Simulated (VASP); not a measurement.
The system is RbH2.

```
Rb H
1.0
     4.58399    0.00000    0.00000
     0.00000    4.58399    0.00000
     0.00000    0.00000    4.77033
Rb H
2 4
Direct
  0.00000 0.00000 0.00000
  0.50000 0.50000 0.50000
  0.42990 0.57010 0.00000
  0.57010 0.42990 0.00000
  0.92990 0.92990 0.50000
  0.07010 0.07010 0.50000
```

The cell was generated, and may not be a known phase.

* Program: VASP 6.6.1
* Task: relaxation of cell and atoms
* Functional: PBE
* Potentials or basis: VASP PAW PBE potentials, release 64 (Rb_sv, H_h)
* Cutoff: 1230 eV
* k mesh: 4 × 4 × 4
* Occupations: gaussian, width 0.1 eV
* Spin: no spin polarisation

At the start: pressure 6.6 GPa; volume 16.71 Å³/atom.

**Question.** How do energy, volume and symmetry change on relaxing?

**Answer.** Over 23 steps the energy falls by 271.2 meV/atom and the volume is 36.41 Å³/atom (+117.9 %); space group P4_2/mnm (No. 136, to 0.1 Å) before and after.

The path:
| step | energy change (eV) | largest force (eV/Å) | pressure (GPa) | volume (Å³) |
| --- | --- | --- | --- | --- |
| 1 | 0.0000 | 0.6224 | 6.62 | 100.24 |
| 2 | -0.6112 | 0.4014 | 4.08 | 110.45 |
| 3 | -1.0237 | 0.2782 | 2.96 | 125.33 |
| 4 | -0.7552 | 5.5426 | 4.08 | 157.54 |
| 5 | -1.1067 | 1.3040 | 3.12 | 135.20 |
| 6 | -1.0839 | 1.7990 | -0.62 | 159.88 |
| 7 | -1.2615 | 0.6422 | 1.03 | 145.69 |
| 8 | -1.3777 | 0.7138 | 0.72 | 159.32 |
| 9 | -1.5956 | 0.1067 | 0.26 | 205.13 |
| 10 | -1.6106 | 0.4605 | 0.22 | 228.52 |
| 11 | -1.4273 | 1.8858 | -0.89 | 269.45 |
| 12 | -1.6174 | 0.0499 | -0.03 | 234.51 |
| 13 | -1.6175 | 0.0014 | 0.00 | 233.78 |
| 14 | -1.6175 | 0.0131 | 0.00 | 233.62 |
| 15 | -1.6192 | 0.0149 | 0.00 | 232.33 |
| 16 | -1.6231 | 0.0960 | 0.01 | 228.45 |
| 17 | -1.6250 | 0.2456 | 0.01 | 220.64 |
| 18 | -1.6253 | 0.2290 | 0.02 | 220.38 |
| 19 | -1.6260 | 0.1788 | 0.05 | 219.60 |
| 20 | -1.6267 | 0.0766 | 0.11 | 218.04 |
| 21 | -1.6267 | 0.0568 | 0.12 | 217.74 |
| 22 | -1.6268 | 0.0512 | 0.12 | 217.92 |
| 23 | -1.6272 | 0.0343 | 0.12 | 218.46 |

Final structure:
```
CELL_PARAMETERS angstrom
5.61601 0.00000 0.00000
0.00000 5.61601 0.00000
0.00000 0.00000 6.92647
ATOMIC_POSITIONS crystal
Rb 0.00000 0.00000 0.00000
Rb 0.50000 0.50000 0.50000
H 0.45204 0.54796 0.00000
H 0.54796 0.45204 0.00000
H 0.95204 0.95204 0.50000
H 0.04796 0.04796 0.50000
```

Caveat: the volume moved by over 15 % at a fixed basis, so the end points are rough.

Cost: the PBE cell relaxation behind this (6 atoms in its input) took 42 min of wall time on one MPI rank of Intel Xeon Platinum 8259CL (Skylake/Cascade Lake). Launch command: `mpirun -np 1 vasp_std > vasp.out`. The host was shared with other jobs.
